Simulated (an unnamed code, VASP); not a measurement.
## One calculation of CoO, two programs

```
CELL_PARAMETERS angstrom
0.00000 2.18440 2.18440
2.18440 0.00000 2.18440
2.18440 2.18440 0.00000
ATOMIC_POSITIONS crystal
Co 0.00000 0.00000 0.00000
O 0.25000 0.25000 0.25000
```

Alike in both runs: functional PBE; k mesh 14 × 14 × 14; occupations gaussian, width 0.02 eV; no spin polarisation; Hubbard terms Co d U = 3.32 eV.

The unnamed code relaxed the structure, and its values are those at the end. VASP's run is a single point on that final structure, the one shown.

```csv
,VASP,unnamed code
version,VASP 6.6.1,unnamed code
potentials or method,"VASP PAW PBE potentials, release 64 (Co_sv, O)","scalar-relativistic, plane waves, PAW"
plane-wave cutoff (eV),700,420
valence electrons in the cell,23,23
```

|  | VASP | unnamed code | unnamed code less VASP |
| --- | --- | --- | --- |
| gap on the k mesh at the Fermi level (eV) | none | none | - |
| pressure (GPa) | -1.4 | 0.0 | +1.37 |

The programs project onto different local orbitals, so the same U acts differently, and such runs can settle in different states. A gap of «none» marks a metal or a gap that the smearing closes. The unnamed code's warnings: filled band counts differ across k points.

Cost of the runs:

|  | unnamed code | VASP |
| --- | --- | --- |
| wall time | 73 s | not given |
| run on | 1 thread | 1 core |
| processor | Intel Xeon at 2.7 GHz | Intel Xeon Platinum 8488C (Sapphire Rapids) |
| launch command | `dft run input.yaml --threads 1 --pin off --max-ram 2560MiB --backend cpu --events-out ev --progress --plain --runs-dir out` | `mpirun -np 1 vasp_std > vasp.out` |

Each run was timed once on a shared host, so it is rough. The unnamed code's time covers its whole relaxation, of 8 steps. The unnamed code was a development build. These times show the scale of the cost.
